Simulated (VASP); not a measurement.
Wanted: the native input for a VASP 6.6.1 run.

| Quantity | Value |
| --- | --- |
| Task | single point |
| Functional | r2SCAN |
| Potentials or basis | VASP PAW PBE potentials, release 64 (Sc_sv, Bi_d) |
| Cutoff | 440 eV |
| k mesh | 6 × 6 × 1 |
| Occupations | gaussian, width 0.01 eV |
| Spin | no spin polarisation |
| Dipole correction | yes |
| Further INCAR settings | ALGO = Normal; EDIFF = 1e-06; NBANDS = 20 |

ScBi, a slab with vacuum:

```
Sc Bi
1.0
     4.86689    0.00000    0.00000
    -2.43344    4.21485    0.00000
     0.00000    0.00000   24.60000
Sc Bi
1 1
Direct
  0.33333 0.66667 0.33333
  0.66667 0.33333 0.33333
```

One way to write it, as run:

POSCAR

```
ScBi
1.0
    4.8668867684      0.0000000000      0.0000000000
   -2.4334433842      4.2148475788      0.0000000000
    0.0000000000      0.0000000000     24.6000000000
Sc Bi
1 1
Direct
    0.3333333333      0.6666666667      0.3333333333
    0.6666666667      0.3333333333      0.3333333333
```

INCAR.step1

```
PREC = Accurate
ENCUT = 440
ISMEAR = 0
SIGMA = 0.01
LREAL = False
LASPH = True
NELM = 120
LDIPOL = True
IDIPOL = 3
DIPOL = 0.5 0.5 0.333
NBANDS = 20
GGA = PE
ALGO = Normal
EDIFF = 1E-5
LWAVE = True
LCHARG = False
GGA_COMPAT = False
NELMDL = -8
```

INCAR.step2

```
PREC = Accurate
ENCUT = 440
EDIFF = 1E-6
ISMEAR = 0
SIGMA = 0.01
LREAL = False
LASPH = True
NELM = 120
ALGO = Normal
ISIF = 2
LWAVE = False
LCHARG = True
LDIPOL = True
IDIPOL = 3
DIPOL = 0.5 0.5 0.333
METAGGA = R2SCAN
LMIXTAU = True
LELF = True
LVHAR = True
LVACPOTAV = True
NBANDS = 20
ISTART = 1
GGA_COMPAT = False
```

KPOINTS

```
regular mesh
0
Gamma
  6 6 1
```

Potentials or basis: VASP PAW PBE potentials, release 64 (Sc_sv, Bi_d).

Command:

```console
$ cat potpaw_PBE.64/Sc_sv/POTCAR potpaw_PBE.64/Bi_d/POTCAR > POTCAR
$ cp INCAR.step1 INCAR
$ mpirun -np 1 vasp_std > vasp.out
$ cp INCAR.step2 INCAR
$ mpirun -np 1 vasp_std > vasp.out
```

Results of the run:

```
Band gap on the k mesh                 : 1.83 eV
Ionisation potential of the upper face : 5.10 eV
```

Caveat: spin-orbit coupling is left out, which moves the levels of the heavy elements.

Run time: 8.4 min on 1 thread of Intel Xeon 8481C (shared host), peak memory 0.57 GiB.
